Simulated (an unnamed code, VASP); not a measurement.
# Pd in VASP and in the unnamed code

INCAR

```
SYSTEM = Pd
PREC     = Accurate       ! precision mode
ENCUT    = 520            ! plane-wave cutoff, eV
EDIFF    = 1E-6           ! SCF threshold, eV
ISMEAR   = -1             ! smearing method
SIGMA    = 0.1            ! smearing width, eV
LREAL    = .FALSE.        ! projectors in reciprocal space
LASPH    = .TRUE.         ! aspherical terms in the spheres
NELM     = 60             ! most SCF steps
ALGO     = Normal         ! electronic algorithm
ISIF     = 2              ! what is computed and relaxed
LWAVE    = .FALSE.        ! write WAVECAR
LCHARG   = .TRUE.         ! write CHGCAR
GGA      = B5             ! functional
ALDAX    = 1.0          
AGGAX    = 1.0          
AGGAC    = 1.0          
ALDAC    = 0.0          
LELF     = .TRUE.         ! ELF
LVHAR    = .TRUE.       
NBANDS   = 22             ! bands
```

File KPOINTS:

```
Automatic mesh
0
G
  9 9 13
  0 0 0
```

Contents of POSCAR:

```
Pd
1.0
    4.6049290045      0.0000000000      0.0000000000
   -2.3024645023      3.9879855005      0.0000000000
    0.0000000000      0.0000000000      2.7336891822
Pd
3
Direct
    0.0000000000      1.0000000000      1.0000000000
    0.3333333333      0.6666666667      0.5000000000
    0.6666666667      0.3333333333      0.5000000000
```

Input for the unnamed code:

```yaml
crystal:
  lattice:
    - [4.6049290045, 0.0, 0.0]
    - [-2.3024645023, 3.9879855005, 0.0]
    - [0.0, 0.0, 2.7336891822]
  atoms:
    - { symbol: Pd, position: [0.0, 1.0, 1.0] }
    - { symbol: Pd, position: [0.3333333333, 0.6666666667, 0.5] }
    - { symbol: Pd, position: [0.6666666667, 0.3333333333, 0.5] }
hamiltonian:
  xc: blyp
  pseudopotentials:
    kind: paw
    paw:
      Pd: "pseudopotentials/Pd.paw"
basis:
  ecutwfc: 420
  fft_grid_basis: typed
kpoints:
  mp_grid: { grid: [9, 9, 13], shift: [0, 0, 0] }
magnetization:
  spin_polarized: false
scf:
  occupations: { method: fermi_dirac, width: 0.1 }
  lower_state_search: "off"
output:
  stress: true
```

Alike in both runs: task single point; functional BLYP; k mesh 9 × 9 × 13; occupations fermi-dirac, width 0.1 eV; no spin polarisation.

|  | VASP | unnamed code |
| --- | --- | --- |
| version | VASP 6.6.1 | unnamed code |
| potentials or method | VASP PAW PBE potentials, release 64 (Pd) | plane waves (420 eV) with PAW, scalar-relativistic |
| plane-wave cutoff (eV) | 520 | 420 |
| valence electrons in the cell | 30 | 54 |

VASP gave:

```
pressure (GPa)                                                : 0.3
traceless stress, the component that is largest in VASP (GPa) : 0.11
```

Problem. Estimate the unnamed code's values.

Solution. Pressure (GPa): 0.1; traceless stress, the component that is largest in VASP (GPa): 0.06.

VASP's potentials were made for PBE, not for BLYP. VASP's potentials hold 30 valence electrons a cell and the unnamed code's 54, so a difference there can come from the potentials and not from the codes.
